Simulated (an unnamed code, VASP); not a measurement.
Two plane-wave programs on Ba

```
CELL_PARAMETERS angstrom
4.42365 0.00000 0.00000
-2.21183 3.83100 0.00000
0.00000 0.00000 4.01511
ATOMIC_POSITIONS crystal
Ba 0.00000 0.00000 0.00000
```

Alike in both runs: task single point; functional LDA; k mesh 6 × 6 × 6; occupations fermi-dirac, width 0.01 eV; no spin polarisation.

|  | VASP | unnamed code |
| --- | --- | --- |
| version | VASP 6.6.1 | unnamed code |
| potentials or method | VASP PAW LDA potentials, release 64 (Ba_sv), cutoff 500 eV | plane waves, PAW |
| valence electrons in the cell | 10 | 10 |

```csv
,VASP,unnamed code,unnamed code less VASP
pressure (GPa),-1.7,-1.7,-0.03
"traceless stress, the component that is largest in VASP (GPa)",0.51,0.48,-0.027
```

LDA's correlation is that of Perdew and Zunger in VASP and of Perdew and Wang (1992) in the unnamed code.

Spin-orbit coupling is off throughout.
